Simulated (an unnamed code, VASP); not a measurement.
# Two plane-wave programs on Co

Contents of INCAR:

```
SYSTEM = Co
  ALGO = Fast
  EDIFF = 1E-7
  EDIFFG = -0.05
  ENCUT = 600
  GGA = PE
  IBRION = 2
  ISIF = 3
  ISMEAR = 0
  ISPIN = 2
  LASPH = .TRUE.
  LCHARG = .FALSE.
  LMAXMIX = 4
  LORBIT = 11
  LREAL = .FALSE.
  LWAVE = .FALSE.
  MAGMOM = 2.33 2.33
  NELM = 150
  NSW = 80
  PREC = Accurate
  SIGMA = 0.1
```

KPOINTS

```
k-points
0
G
  8 8 4
  0 0 0
```

File POSCAR:

```
Co
1.0
    2.4526882437     -1.7259802144      0.0000000000
    2.4526882437      1.7259802144      0.0000000000
    0.0000000000      0.0000000000      4.9101939246
Co
2
Direct
    0.7498240020      0.2501759980      0.2500000000
    0.2501759980      0.7498240020      0.7500000000
```

Input for the unnamed code:

```yaml
crystal:
  lattice:
    - [2.4526882437, -1.7259802144, 0.0]
    - [2.4526882437, 1.7259802144, 0.0]
    - [0.0, 0.0, 4.9101939246]
  atoms:
    - { symbol: Co, position: [0.749824002, 0.250175998, 0.25], spin: 2.33 }
    - { symbol: Co, position: [0.250175998, 0.749824002, 0.75], spin: 2.33 }
basis:
  ecutwfc: 420
kpoints:
  mp_grid: { grid: [8, 8, 4] }
hamiltonian:
  xc: pbe
scf:
  occupations: { method: gaussian, width: 0.1 }
output:
  forces: true
  stress: true
  eigenvalues: true
  populations: true
magnetization:
  spin_polarized: true
relax:
  adjacent_minimum: "off"
  f_tol: 0.05
  max_steps: 60
  cell: { stress_tol: 0.5 }
```

Alike in both runs: task relaxation of cell and atoms; functional PBE; k mesh 8 × 8 × 4; occupations gaussian, width 0.1 eV; collinear spin.

```csv
,VASP,unnamed code
version,VASP 6.6.1,unnamed code
potentials or method,"VASP PAW PBE potentials, release 64 (Co), cutoff 600 eV","scalar-relativistic, plane waves, PAW"
valence electrons in the cell,18,34
```

VASP gave:

| Item | Value |
| --- | --- |
| gap on the k mesh at the Fermi level, each at its own relaxed structure (eV) | none |
| net moment per atom (μB) | 1.65 |
| size of the moment on the site where the two differ most (μB) | 1.67 |
| relaxed volume (Å³/atom) | 10.86 |
| relaxed length of the cell vector where the two differ most in proportion (Å) | 3.499 |

Task: Which values does the unnamed code return?

Result: gap on the k mesh at the Fermi level, each at its own relaxed structure (eV): none; net moment per atom (μB): 1.67; size of the moment on the site where the two differ most (μB): 1.73; relaxed volume (Å³/atom): 10.93; relaxed length of the cell vector where the two differ most in proportion (Å): 3.516.

Site moments also hang on the region over which each program counts them. A gap of «none» marks a metal or a gap that the smearing closes. VASP's potentials hold 18 valence electrons a cell and the unnamed code's 34, so a difference there can come from the potentials and not from the codes.

Noted on VASP's run: the volume moved by over 15 %.
